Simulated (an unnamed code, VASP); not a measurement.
YRh2: VASP beside the unnamed code

```xyz
6
Lattice="0.0000 3.7490 3.7490 3.7490 0.0000 3.7490 3.7490 3.7490 0.0000" Properties=species:S:1:pos:R:3 pbc="T T T"
Y     0.0000    0.0000    0.0000
Y     1.8745    1.8745    1.8745
Rh    4.6863    4.6863    4.6863
Rh    4.6863    2.8117    2.8117
Rh    2.8117    2.8117    4.6863
Rh    2.8117    4.6863    2.8117
```

Alike in both runs: task relaxation of cell and atoms; functional LDA; k mesh 8 × 8 × 8; occupations fermi-dirac, width 0.05 eV; no spin polarisation.

|  | VASP | unnamed code |
| --- | --- | --- |
| version | VASP 6.6.1 | unnamed code |
| potentials or method | VASP PAW LDA potentials, release 64 (Y_sv, Rh_pv) | PAW with the unnamed code's default frozen-core files, scalar-relativistic |
| plane-wave cutoff (eV) | 500 | 420 |
| valence electrons in the cell | 82 | 90 |

The unnamed code gave:

```
relaxed volume (Å³/atom)                                                      : 16.76
relaxed length of the cell vector where the two differ most in proportion (Å) : 5.220
```

Task: What did VASP give for the same quantities?

Result: Relaxed volume (Å³/atom): 16.80; relaxed length of the cell vector where the two differ most in proportion (Å): 5.223.

LDA's correlation is that of Perdew and Zunger in VASP and of Perdew and Wang (1992) in the unnamed code. VASP's potentials hold 82 valence electrons a cell and the unnamed code's 90, so a difference there can come from the potentials and not from the codes.

Run times:

|  | VASP | unnamed code |
| --- | --- | --- |
| wall time | not given | 30 s |
| run on | 1 core | 2 threads |
| processor | virtual AMD Turin | Arm Neoverse V1 |
| launch command | `mpirun -np 1 vasp_std > vasp.out` | `dft run input.yaml --threads 2 --pin off --max-ram 5120MiB --backend cpu --events-out ev --progress --plain --runs-dir out` |

Each time is that of a single run on a host shared with other jobs, which can slow it. The unnamed code's time covers its whole relaxation, of 6 steps. The unnamed code was a development build. These times show the scale of the cost.
